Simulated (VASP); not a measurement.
Runs of VASP 6.6.1 on SrO. The structure is that of space group P6_3/mmc (No. 194), or close to it. The cells are those of the table. 

| task | level | potentials or basis | cell | k mesh | cutoff (eV) | smearing | grid for exact exchange (PRECFOCK) | share of exact exchange | screening parameter | gap on the mesh (eV) | pressure (GPa) | relaxed volume (Å³/atom) |
| --- | --- | --- | --- | --- | --- | --- | --- | --- | --- | --- | --- | --- |
| single point | PBE | VASP PAW PBE potentials, release 64 (Sr_sv, O) | a = 4.270, b = 4.270, c = 5.144 Å, angles 90.0, 90.0, 120.0°, 4 atoms | 12 × 12 × 6 | 520 | fermi-dirac 0.02 eV | - | - | - | 2.64 | (a) | - |
| relaxation of cell and atoms | PBEsol | VASP PAW PBE potentials, release 64 (Sr_sv, O) | relaxed from a = 4.290, b = 4.290, c = 5.185 Å, angles 90.0, 90.0, 120.0°, 4 atoms | 6 × 6 × 4 | 600 | fermi-dirac 0.02 eV | - | - | - | 2.57 | 0.0 | 19.97 |
| single point | PBE | VASP PAW PBE potentials, release 64 (Sr_sv, O) | a = 4.290, b = 4.290, c = 5.185 Å, angles 90.0, 90.0, 120.0°, 4 atoms | 6 × 6 × 4 | 520 | fermi-dirac 0.02 eV | - | - | - | 2.59 | 0.4 | - |
| dielectric tensor | PBE | VASP PAW PBE potentials, release 64 (Sr_sv, O) | a = 4.270, b = 4.270, c = 5.144 Å, angles 90.0, 90.0, 120.0°, 4 atoms | 6 × 6 × 4 | 520 | gaussian 0.01 eV | - | - | - | 2.64 | - | - |
| single point | HSE06 | VASP PAW PBE potentials, release 64 (Sr_sv, O) | a = 4.264, b = 4.264, c = 5.138 Å, angles 90.0, 90.0, 120.0°, 4 atoms | 6 × 6 × 4 | 520 | fermi-dirac 0.02 eV | Normal | 0.25 | 0.2079 1/Å | 4.00 | 0.5 | - |
| single point | LDA | VASP PAW LDA potentials, release 64 (Sr_sv, O) | a = 4.270, b = 4.270, c = 5.144 Å, angles 90.0, 90.0, 120.0°, 4 atoms | 12 × 12 × 6 | 520 | gaussian 0.01 eV | - | - | - | 2.46 | -3.7 | - |
| single point | LDA | VASP PAW LDA potentials, release 64 (Sr_sv, O) | a = 4.189, b = 4.189, c = 5.050 Å, angles 90.0, 90.0, 120.0°, 4 atoms | 6 × 6 × 4 | 520 | fermi-dirac 0.02 eV | - | - | - | 2.62 | 0.7 | - |
| relaxation of cell and atoms | LDA | VASP PAW LDA potentials, release 64 (Sr_sv, O) | relaxed from a = 4.290, b = 4.290, c = 5.185 Å, angles 90.0, 90.0, 120.0°, 4 atoms | 6 × 6 × 4 | 600 | fermi-dirac 0.02 eV | - | - | - | 2.61 | 0.0 | 19.32 |
| single point | r2SCAN | VASP PAW PBE potentials, release 64 (Sr_sv, O) | a = 4.270, b = 4.270, c = 5.144 Å, angles 90.0, 90.0, 120.0°, 4 atoms | 6 × 6 × 4 | 520 | fermi-dirac 0.02 eV | - | - | - | (b) | 0.5 | - |
| single point | HSE06 | VASP PAW PBE potentials, release 64 (Sr_sv, O) | a = 4.270, b = 4.270, c = 5.144 Å, angles 90.0, 90.0, 120.0°, 4 atoms | 6 × 6 × 4 | 520 | gaussian 0.01 eV | Normal | 0.25 | 0.2079 1/Å | 3.98 | 0.1 | - |
| single point | PBEsol | VASP PAW PBE potentials, release 64 (Sr_sv, O) | a = 4.236, b = 4.236, c = 5.110 Å, angles 90.0, 90.0, 120.0°, 4 atoms | 6 × 6 × 4 | 520 | fermi-dirac 0.02 eV | - | - | - | 2.59 | 0.5 | - |
| relaxation of cell and atoms | PBE | VASP PAW PBE potentials, release 64 (Sr_sv, O) | relaxed from a = 4.129, b = 4.129, c = 5.161 Å, angles 90.0, 90.0, 120.0°, 4 atoms | 6 × 6 × 4 | 600 | fermi-dirac 0.02 eV | - | - | - | 2.57 | 0.0 | 20.79 |

Alike in all rows: no spin polarisation.

Q: Estimate the missing entries.

A: (a) 1.7; (b) 3.02.

Caveats: the PAW data sets were made with another functional, which shifts forces and pressure a little (at least some runs); the cell stands under tension (at least some runs).

A k mesh can miss the band edges, and the runs leave out spin-orbit coupling on Sr.

Run times: 12 timed runs behind this (inputs of 4 atoms) needed 15 s to 42 min of wall time each (median 58 s), on 1 to 4 MPI ranks of AMD EPYC 9R45 (Zen 5) or Intel Xeon 6975P-C (Granite Rapids). Among them: PBEsol single point, 19 s on one MPI rank; PBE single point (2 runs), 20 to 44 s each on one MPI rank; r2SCAN single point, 51 s on one MPI rank; PBEsol cell relaxation, 62 s on one MPI rank; PBE cell relaxation, 98 s on one MPI rank; HSE06 single point (2 runs), 40 to 42 min each on 4 MPI ranks. Launch command of the longest: `mpirun -np 4 vasp_std > vasp.out`. Each time covers all that its run computed. The hosts were shared, so the times are rough.
